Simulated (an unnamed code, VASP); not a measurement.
# Two plane-wave programs on Te3Mo

File INCAR:

```
SYSTEM = Te3Mo
ALGO = Normal ; EDIFF = 1E-6
ENCUT = 520 ; GGA = PE
ISIF = 2 ; ISMEAR = 0
LASPH = .TRUE. ; LCHARG = .FALSE.
LDAU = .TRUE. ; LDAUJ = 0 0
LDAUL = 2 -1 ; LDAUPRINT = 1
LDAUTYPE = 2 ; LDAUU = 4.38 0
LMAXMIX = 4 ; LREAL = .FALSE.
LWAVE = .FALSE. ; NBANDS = 60
NELM = 150 ; PREC = Accurate
SIGMA = 0.1
```

The input KPOINTS:

```
k-points
0
G
  3 3 4
  0 0 0
```

Contents of POSCAR:

```
Te3Mo
1.0
   10.0320634341      0.0000000000      0.0000000000
   -5.0160317170      8.6880217863      0.0000000000
    0.0000000000      0.0000000000      5.1582447580
Mo Te
3 9
Direct
    0.5000000000      0.5000000000      0.0000000000
    0.0000000000      0.5000000000      0.0000000000
    0.5000000000      0.0000000000      0.0000000000
    0.2142446474      0.4284892949      0.0000000000
    0.5715107051      0.7857553526      0.0000000000
    0.7857553526      0.5715107051      0.0000000000
    0.7857553526      0.2142446474      0.0000000000
    0.0000000000      0.5000000000      0.5000000000
    0.5000000000      0.0000000000      0.5000000000
    0.5000000000      0.5000000000      0.5000000000
    0.2142446474      0.7857553526      0.0000000000
    0.4284892949      0.2142446474      0.0000000000
```

Input for the unnamed code:

```yaml
crystal:
  lattice:
    - [10.0320634341, 0.0, 0.0]
    - [-5.016031717, 8.6880217863, 0.0]
    - [0.0, 0.0, 5.158244758]
  atoms:
    - { symbol: Mo, position: [0.5, 0.5, 0.0] }
    - { symbol: Mo, position: [0.0, 0.5, 0.0] }
    - { symbol: Mo, position: [0.5, 0.0, 0.0] }
    - { symbol: Te, position: [0.2142446474, 0.4284892949, 0.0] }
    - { symbol: Te, position: [0.5715107051, 0.7857553526, 0.0] }
    - { symbol: Te, position: [0.7857553526, 0.5715107051, 0.0] }
    - { symbol: Te, position: [0.7857553526, 0.2142446474, 0.0] }
    - { symbol: Te, position: [0.0, 0.5, 0.5] }
    - { symbol: Te, position: [0.5, 0.0, 0.5] }
    - { symbol: Te, position: [0.5, 0.5, 0.5] }
    - { symbol: Te, position: [0.2142446474, 0.7857553526, 0.0] }
    - { symbol: Te, position: [0.4284892949, 0.2142446474, 0.0] }
basis:
  ecutwfc: 420
kpoints:
  mp_grid: { grid: [3, 3, 4] }
hamiltonian:
  xc: pbe
  hubbard: { sites: [{ species: Mo, l: d, u_eff: 4.38 }] }
scf:
  occupations: { method: gaussian, width: 0.1 }
output:
  forces: true
  stress: true
  eigenvalues: true
```

Alike in both runs: task single point; functional PBE; k mesh 3 × 3 × 4; occupations gaussian, width 0.1 eV; no spin polarisation; Hubbard terms Mo d U = 4.38 eV.

|  | VASP | unnamed code |
| --- | --- | --- |
| version | VASP 6.6.1 | unnamed code |
| potentials or method | VASP PAW PBE potentials, release 64 (Mo_sv, Te), cutoff 520 eV | scalar-relativistic, plane waves, PAW |
| valence electrons in the cell | 96 | 186 |

The unnamed code gave:

- gap on the k mesh at the Fermi level (eV): none
- pressure (GPa): 6.5
- traceless stress, the component that is largest in VASP (GPa): 0.85
- rms of the force components (eV/Å): 0.274

**Question.** Estimate VASP's values.

**Answer.** gap on the k mesh at the Fermi level (eV): none; pressure (GPa): 7.8; traceless stress, the component that is largest in VASP (GPa): 0.65; rms of the force components (eV/Å): 0.355.

The programs project onto different local orbitals, so the same U acts differently, and such runs can settle in different states. Atom by atom the forces differ by 0.080 eV/Å (rms over components). A gap of «none» marks a metal or a gap that the smearing closes. VASP's potentials hold 96 valence electrons a cell and the unnamed code's 186, so a difference there can come from the potentials and not from the codes. The unnamed code's warnings: filled band counts differ across k points.

Neither program's run includes spin-orbit coupling.

Time and hardware:

|  | unnamed code | VASP |
| --- | --- | --- |
| wall time | 25 s | not given |
| run on | 2 threads | 1 core |
| processor | Intel Xeon Platinum 8375C (Ice Lake) | AMD EPYC 7R43 (Zen 3) |
| launch command | `dft run input.yaml --threads 2 --pin off --max-ram 5120MiB --backend cpu --events-out ev --progress --plain --runs-dir out` | `mpirun -np 1 vasp_std > vasp.out` |

Each run was timed once on a host shared with other jobs, which can slow it. A time includes anything else that the run computed. The unnamed code was a development build.
